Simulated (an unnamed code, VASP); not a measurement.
Sc2GeSe: VASP beside the unnamed code

```
CELL_PARAMETERS angstrom
3.89210 0.00000 0.00000
0.00000 3.89210 0.00000
0.00000 0.00000 5.48061
ATOMIC_POSITIONS crystal
Sc 0.50000 0.50000 0.00000
Sc 0.00000 0.00000 0.50000
Ge 0.50000 0.50000 0.50000
Se 0.00000 0.00000 0.00000
```

Change from the starting cell: the structure that the rattled cell fell into.

Alike in both runs: task relaxation of cell and atoms; functional PBE; k mesh 4 × 4 × 4; occupations gaussian, width 0.1 eV; no spin polarisation.

|  | VASP | unnamed code |
| --- | --- | --- |
| version | VASP 6.6.1 | unnamed code |
| potentials or method | VASP PAW PBE potentials, release 64 (Sc_sv, Ge_d, Se) | scalar-relativistic, plane waves, PAW |
| plane-wave cutoff (eV) | 600 | 420 |
| valence electrons in the cell | 42 | 52 |

The unnamed code gave:

| Property | Result |
| --- | --- |
| gap on the k mesh at the Fermi level, each at its own relaxed structure (eV) | none |
| relaxed volume (Å³/atom) | 20.76 |
| relaxed length of the cell vector where the two differ most in proportion (Å) | 5.481 |

**Question.** Which values does VASP return?

**Answer.** gap on the k mesh at the Fermi level, each at its own relaxed structure (eV): none; relaxed volume (Å³/atom): 20.82; relaxed length of the cell vector where the two differ most in proportion (Å): 5.493.

A gap of «none» marks a metal or a gap that the smearing closes. VASP's potentials hold 42 valence electrons a cell and the unnamed code's 52, so a difference there can come from the potentials and not from the codes.

The k mesh is coarse, so the values compare programs but aren't converged.

Cost of the runs:

- unnamed code: 7.2 s of wall time on 1 thread of an Arm Neoverse V1, started by `dft run input.yaml --threads 1 --pin off --max-ram 2560MiB --backend cpu --events-out ev --progress --plain --runs-dir out`.

Each time is that of a single run on a shared host, so it is rough. The unnamed code's time covers its whole relaxation, of 2 steps. The unnamed code was a development build.
